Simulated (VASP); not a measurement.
# Sn in VASP: further runs, part 2 of 2

VASP 6.6.1.

## (3) Single point, PBE+D3(BJ) (strain +0.000 along x and y, +0.040 along z)

Contents of INCAR:

```
  ALGO = Fast
  EDIFF = 1E-6
  ENCUT = 520
  GGA = PE
  ISIF = 2
  ISMEAR = 0
  IVDW = 12
  LASPH = True
  LCHARG = False
  LREAL = False
  LWAVE = False
  NBANDS = 13
  NELM = 80
  PREC = Accurate
  SIGMA = 0.15
```

Contents of KPOINTS:

```
k-points
0
Gamma
  24 24 24
```

Contents of POSCAR:

```
Sn
1.0
   -1.7544065422      1.7546136957      2.2541903772
    1.7544065422     -1.7546136957      2.2541903772
    1.7544065422      1.7546136957     -2.2541903772
Sn
1
Direct
    0.0000000000      0.0000000000      0.0000000000
```

Potentials or basis: VASP PAW PBE potentials, release 64 (Sn_d).

Run with:

```sh
$ cat potpaw_PBE.64/Sn_d/POTCAR > POTCAR
$ mpirun -np 1 vasp_std > vasp.out
```

OUTCAR:

```text
EDIFF = 1E-6
   ENCUT = 520
   GGA = PE
   ISIF = 2
   ISMEAR = 0
   IVDW = 12
   LASPH = True
   LREAL = False
   NELM = 80
   PREC = Accurate
 IVDW          = 12

 ion  position               nearest neighbor table
   1  0.000  0.000  0.000-

  LATTYP: Found a body centered orthorhombic cell.
 ALAT       =     3.5088130844
 B/A-ratio  =     1.0001180761
 C/A-ratio  =     1.2848734447

  Lattice vectors:

 A1 = (  -1.7544065422,   1.7546136957,   2.2541903772)
 A2 = (   1.7544065422,  -1.7546136957,   2.2541903772)
 A3 = (   1.7544065422,   1.7546136957,  -2.2541903772)

Analysis of symmetry for initial positions (statically):
=====================================================================
 Subroutine PRICEL returns:
 Original cell was already a primitive cell.

 Routine SETGRP: Setting up the symmetry group for a
 body centered orthorhombic supercell.

 Subroutine GETGRP returns: Found  8 space group operations
 (whereof  8 operations were pure point group operations)
 out of a pool of  8 trial point group operations.

The static configuration has the point symmetry D_2h.

Analysis of symmetry for dynamics (positions and initial velocities):
=====================================================================
 Subroutine PRICEL returns:
 Original cell was already a primitive cell.

 Routine SETGRP: Setting up the symmetry group for a
 body centered orthorhombic supercell.

 Subroutine GETGRP returns: Found  8 space group operations
 (whereof  8 operations were pure point group operations)
 out of a pool of  8 trial point group operations.

The dynamic configuration has the point symmetry D_2h.

 Subroutine INISYM returns: Found  8 space group operations
 (whereof  8 operations are pure point group operations),
 and found     1 'primitive' translations

----------------------------------------------------------------------------------------

                                     Primitive cell
[... 117 lines left out ...]
   IVDW    =    12    specifies the selected vdW correction
   LEPSILON=     F    determine dielectric tensor
   LRPA    =     F    only Hartree local field effects (RPA)
 non-spin polarized calculation
 RMM-DIIS sequential band-by-band and
 Gauss-broadening in eV      SIGMA  =   0.15
  energy-cutoff  :      520.00
  volume of cell :       27.76
 maximum number of plane-waves:       765
 NGX is ok and might be reduce to    28

 number of electron      14.0000001 magnetization

 Free energy of the ion-electron system (eV)
  ---------------------------------------------------
  ext. energy  EPLUGINS =         0.00000000
  ---------------------------------------------------
  free energy    TOTEN  =        -3.78714140 eV

  energy without entropy =       -3.78060909  energy(sigma->0) =       -3.78387524

 E-fermi :   7.9130     XC(G=0): -10.2659

 val. band max:        7.9126527171   @ k =   0.2917   0.4167   0.1250
 cond. band min:       7.9131469505   @ k =  -0.3333  -0.2500   0.0417
 fundamental gap:      0.0004942334
 Fermi energy:         7.9130220411

 k-point     1 :       0.0000    0.0000    0.0000
  band No.  band energies     occupation
      1     -13.6881      2.00000
      2     -13.6881      2.00000
      3     -13.6369      2.00000
      4     -13.6326      2.00000
      5     -13.5714      2.00000
      6      -3.0978      2.00000
      7      15.3159      0.00000
      8      15.4996      0.00000
      9      15.5019      0.00000
     10      18.5753      0.00000
     11      19.5444      0.00000
     12      19.5472      0.00000
     13      19.9647      0.00000
[... 354 lines left out ...]
  band No.  band energies     occupation
      1     -13.6892      2.00000
      2     -13.6695      2.00000
      3     -13.6360      2.00000
      4     -13.5462      2.00000
      5     -13.5212      2.00000
      6       0.5699      2.00000
      7       4.1962      2.00000
      8      12.5257      0.00000
      9      13.9753      0.00000
     10      17.5028      0.00000
     11      17.7446      0.00000
     12      18.8687      0.00000
     13      20.1868      0.00000

 [... further k-points ...]

------------------------ aborting loop because EDIFF is reached ----------------------------------------

 Edisp (eV)   -0.37689

 E8    (eV) :    -0.1810

  FORCE on cell =-STRESS in cart. coord.  units (eV):
  Direction    XX          YY          ZZ          XY          YZ          ZX
  --------------------------------------------------------------------------------------
  -------------------------------------------------------------------------------------
  Total      -0.32330    -0.32358    -0.30109    -0.00000     0.00000     0.00000
  in kB     -18.66210   -18.67819   -17.37968    -0.00000     0.00000     0.00000
  external pressure =      -18.24 kB  Pullay stress =        0.00 kB

 VOLUME and BASIS-vectors are now :
 -----------------------------------------------------------------------------
  energy-cutoff  :      520.00
  volume of cell :       27.76
      direct lattice vectors                 reciprocal lattice vectors
    -1.754406542  1.754613696  2.254190377     0.000000000  0.284963010  0.221809127
     1.754406542 -1.754613696  2.254190377     0.284996657  0.000000000  0.221809127
     1.754406542  1.754613696 -2.254190377     0.284996657  0.284963010  0.000000000

 POSITION                                       TOTAL-FORCE (eV/Angst)
 -----------------------------------------------------------------------------------
      0.00000      0.00000      0.00000         0.000000      0.000000      0.000000
 -----------------------------------------------------------------------------------
    total drift:                               -0.000000     -0.000000     -0.000000

  FREE ENERGIE OF THE ION-ELECTRON SYSTEM (eV)
  ---------------------------------------------------
  free  energy   TOTEN  =        -4.1640351376 eV

  energy  without entropy=       -4.1575028360  energy(sigma->0) =       -4.16076899
```

stdout:

```text
POSCAR found type information on POSCAR Sn
 POSCAR found :  1 types and       1 ions
 scaLAPACK will be used
 LDA part: xc-table for (Slater+PW92), standard interpolation
 POSCAR, INCAR and KPOINTS ok, starting setup
 FFT: planning ... GRIDC
 FFT: planning ... GRID_SOFT
 FFT: planning ... GRID
 WAVECAR not read
 entering main loop
WARNING in EDDRMM: call to ZHEGV failed, returncode =   8  4     12
WARNING in EDDRMM: call to ZHEGV failed, returncode =   6  3     11
WARNING in EDDRMM: call to ZHEGV failed, returncode =   6  3     12
WARNING in EDDRMM: call to ZHEGV failed, returncode =   8  4     11
WARNING in EDDRMM: call to ZHEGV failed, returncode =   8  4     11
WARNING in EDDRMM: call to ZHEGV failed, returncode =   8  4     11
WARNING in EDDRMM: call to ZHEGV failed, returncode =   8  4     11
WARNING in EDDRMM: call to ZHEGV failed, returncode =   6  3     12
WARNING in EDDRMM: call to ZHEGV failed, returncode =   8  4     11
WARNING in EDDRMM: call to ZHEGV failed, returncode =   6  3     10
WARNING in EDDRMM: call to ZHEGV failed, returncode =   8  4     11
WARNING in EDDRMM: call to ZHEGV failed, returncode =   6  3     12
WARNING in EDDRMM: call to ZHEGV failed, returncode =   6  3      8
WARNING in EDDRMM: call to ZHEGV failed, returncode =   8  4     13
WARNING in EDDRMM: call to ZHEGV failed, returncode =   6  3     11
```

Wall time 5.6 min (1 thread of Intel Xeon 6975P-C (Granite Rapids), shared host); peak memory 0.72 GiB.

Results:

| Property | Result |
| --- | --- |
| Free energy | -4.1640 eV |
| Pressure | -1.8 GPa |
| Band gap on the k mesh | zero (bands 7 and 8 overlap by 9.53 eV) |
| Dispersion energy per atom | -0.377 eV |

Caveat: the cell differs from its parent crystal (strain +0.000 along x and y, +0.040 along z); spin-orbit coupling is left out, which moves the levels of the heavy elements.

## (4) Single point, PBE+D3(BJ) (strain +0.040 along x and y, +0.080 along z)

Contents of INCAR:

```
  ALGO = Fast
  EDIFF = 1E-6
  ENCUT = 520
  GGA = PE
  ISIF = 2
  ISMEAR = 0
  IVDW = 12
  LASPH = T
  LCHARG = T
  LELF = T
  LREAL = F
  LVHAR = T
  LWAVE = F
  NBANDS = 13
  NELM = 60
  PREC = Accurate
  SIGMA = 0.15
```

KPOINTS is that of step 3.

Contents of POSCAR:

```
Sn
1.0
   -1.8245828039      1.8247982435      2.3408900071
    1.8245828039     -1.8247982435      2.3408900071
    1.8245828039      1.8247982435     -2.3408900071
Sn
1
Direct
    0.0000000000      0.0000000000      0.0000000000
```

Run with:

```sh
$ cat potpaw_PBE.64/Sn_d/POTCAR > POTCAR
$ mpirun -np 1 vasp_std > vasp.out
```

Wall time 5.6 min (1 thread of Intel Xeon 6975P-C (Granite Rapids), shared host); peak memory 0.78 GiB.

The run converged. Its results:

```yaml
Free_energy: -4.0819 eV
Pressure: -4.4 GPa
Band_gap_on_the_k_mesh: zero (bands 7 and 8 overlap by 8.32 eV)
Dispersion_energy_per_atom: -0.338 eV
```

Stress tensor (GPa, compression positive):
```
-4.46  0.00  0.00
 0.00 -4.46  0.00
 0.00  0.00 -4.22
```

Levels at points of the mesh, in eV from the Fermi level:
```csv
k point,band 3,band 4,band 5,band 6,band 7,band 8,band 9,band 10,band 11,band 12
"(0.00, 0.00, 0.00)",-21.52,-21.52,-21.47,-10.22,6.52,6.66,6.66,10.51,10.95,10.95
"(0.50, 0.00, 0.00)",-21.52,-21.45,-21.44,-6.61,-3.96,4.33,5.50,8.55,9.26,10.16
"(0.00, 0.50, 0.00)",-21.52,-21.45,-21.44,-6.61,-3.96,4.33,5.49,8.55,9.26,10.16
"(0.50, 0.50, 0.00)",-21.45,-21.45,-21.42,-5.46,-3.34,2.01,2.62,5.47,5.94,18.17
"(0.50, 0.50, 0.50)",-21.45,-21.43,-21.43,-4.33,-2.54,1.16,1.16,4.29,4.99,18.31
```

Caveat: the cell differs from its parent crystal (strain +0.040 along x and y, +0.080 along z); the cell stands under tension; spin-orbit coupling is left out, which moves the levels of the heavy elements.

## (5) Single point, PBE+D3(BJ) (strain +0.080 along x and y, +0.040 along z)

Contents of INCAR:

```
SYSTEM = Sn
  PREC = Accurate
  ENCUT = 520
  EDIFF = 1E-6
  ISMEAR = 0
  SIGMA = 0.15
  LREAL = .FALSE.
  LASPH = .TRUE.
  NELM = 100
  ALGO = Fast
  ISIF = 2
  LWAVE = .FALSE.
  LCHARG = .FALSE.
  GGA = PE
  IVDW = 12
  NBANDS = 13
```

Contents of KPOINTS:

```
Automatic mesh
0
G
  24 24 24
  0 0 0
```

Contents of POSCAR:

```
Sn
1.0
   -1.8947590656      1.8949827914      2.2541903772
    1.8947590656     -1.8949827914      2.2541903772
    1.8947590656      1.8949827914     -2.2541903772
Sn
1
Direct
    0.0000000000      0.0000000000      0.0000000000
```

Run with:

```sh
$ cat potpaw_PBE.64/Sn_d/POTCAR > POTCAR
$ mpirun -np 1 vasp_std > vasp.out
```

Wall time 5.3 min (1 thread of Intel Xeon 6975P-C (Granite Rapids), shared host); peak memory 0.8 GiB.

The run converged. Its results:

```yaml
Free_energy: -4.0692 eV
Pressure: 1.2 GPa
Band_gap_on_the_k_mesh: zero (bands 7 and 8 overlap by 8.04 eV)
Dispersion_energy_per_atom: -0.363 eV
```

Stress tensor (GPa, compression positive):
```
0.98 0.00 0.00
0.00 0.98 0.00
0.00 0.00 1.75
```

Levels at points of the mesh, in eV from the Fermi level:
| k point | band 3 | band 4 | band 5 | band 6 | band 7 | band 8 | band 9 | band 10 | band 11 | band 12 |
| --- | --- | --- | --- | --- | --- | --- | --- | --- | --- | --- |
| (0.00, 0.00, 0.00) | -21.53 | -21.50 | -21.46 | -9.98 | 6.22 | 6.44 | 6.44 | 10.68 | 10.84 | 10.84 |
| (0.50, 0.00, 0.00) | -21.50 | -21.46 | -21.43 | -6.51 | -3.75 | 3.75 | 5.34 | 7.87 | 8.63 | 10.86 |
| (0.00, 0.50, 0.00) | -21.50 | -21.46 | -21.43 | -6.51 | -3.75 | 3.75 | 5.34 | 7.87 | 8.63 | 10.86 |
| (0.50, 0.50, 0.00) | -21.46 | -21.45 | -21.42 | -5.73 | -3.33 | 2.16 | 3.18 | 5.78 | 6.30 | 16.39 |
| (0.50, 0.50, 0.50) | -21.45 | -21.43 | -21.43 | -3.95 | -1.90 | 0.66 | 0.66 | 3.89 | 4.60 | 17.64 |

Caveat: the cell differs from its parent crystal (strain +0.080 along x and y, +0.040 along z); spin-orbit coupling is left out, which moves the levels of the heavy elements.

## (6) Single point, PBE+D3(BJ)

This run uses another cell than the first one, of 30.02 Å³/atom.

Contents of INCAR:

```
SYSTEM = Sn
PREC = Accurate
ENCUT = 500
EDIFF = 1E-6
ISMEAR = 0
SIGMA = 0.15
LREAL = .False.
LASPH = .True.
NELM = 120
ALGO = Normal
ISIF = 2
LWAVE = .False.
LCHARG = .False.
GGA = PE
IVDW = 12
NBANDS = 13
GGA_COMPAT = .False.
```

Contents of KPOINTS:

```
regular mesh
0
Gamma
  24 24 24
  0 0 0
```

Contents of POSCAR:

```
Sn
1.0
   -1.8245828039      1.8247982435      2.2541903772
    1.8245828039     -1.8247982435      2.2541903772
    1.8245828039      1.8247982435     -2.2541903772
Sn
1
Direct
    0.0000000000      0.0000000000      0.0000000000
```

Potentials or basis: VASP PAW PBE potentials, release 64 (Sn_d).

Run with:

```sh
$ cat potpaw_PBE.64/Sn_d/POTCAR > POTCAR
$ mpirun -np 1 vasp_std > vasp.out
```

It took 16 min on 1 thread of Oxide Virtual Turin-like, shared host; peak memory 0.69 GiB.

It converged, with:

```yaml
Free_energy: -4.1156 eV
Pressure: -4.7 GPa
Band_gap_on_the_k_mesh: zero (bands 7 and 8 overlap by 8.77 eV)
Dispersion_energy_per_atom: -0.349 eV
```

Stress tensor (GPa, compression positive):
```
-4.82  0.00  0.00
 0.00 -4.82  0.00
 0.00  0.00 -4.50
```

Levels at points of the mesh, in eV from the Fermi level:
| k point | band 3 | band 4 | band 5 | band 6 | band 7 | band 8 | band 9 | band 10 | band 11 | band 12 |
| --- | --- | --- | --- | --- | --- | --- | --- | --- | --- | --- |
| (0.00, 0.00, 0.00) | -21.52 | -21.50 | -21.45 | -10.45 | 6.79 | 7.00 | 7.00 | 10.68 | 11.21 | 11.21 |
| (0.50, 0.00, 0.00) | -21.50 | -21.44 | -21.41 | -6.62 | -4.11 | 4.28 | 5.76 | 8.56 | 9.16 | 10.63 |
| (0.00, 0.50, 0.00) | -21.50 | -21.44 | -21.41 | -6.62 | -4.11 | 4.28 | 5.76 | 8.56 | 9.15 | 10.63 |
| (0.50, 0.50, 0.00) | -21.44 | -21.43 | -21.39 | -5.57 | -3.56 | 2.18 | 3.01 | 5.81 | 6.22 | 17.89 |
| (0.50, 0.50, 0.50) | -21.43 | -21.40 | -21.40 | -3.93 | -2.38 | 0.92 | 0.93 | 4.12 | 4.83 | 18.30 |

Caveat: the cell stands under tension; spin-orbit coupling is left out, which moves the levels of the heavy elements.

## (7) The runs side by side

```tsv
cell	cutoff (eV)	gap on the mesh (eV)	pressure (GPa)
a = 3.315 Å, angles 113.2, 113.2, 102.2°, 1 atom	520	none	-2.1
a = 3.352 Å, angles 116.9, 116.9, 95.5°, 1 atom	520	none	-1.8
a = 3.484 Å, angles 116.8, 116.8, 95.6°, 1 atom	520	none	-4.4
a = 3.502 Å, angles 114.5, 114.5, 99.9°, 1 atom	520	none	1.2
a = 3.426 Å, angles 115.7, 115.6, 97.7°, 1 atom	500	none	-4.7
```

Alike in all rows: task single point; level PBE+D3(BJ); potentials or basis VASP PAW PBE potentials, release 64 (Sn_d); no spin polarisation; k mesh 24 × 24 × 24; smearing gaussian 0.15 eV.

Caveats: spin-orbit coupling is left out, which moves the levels of the heavy elements; the cell stands under tension (at least some runs).

Absolute energies hang on the potentials; compare differences alone.
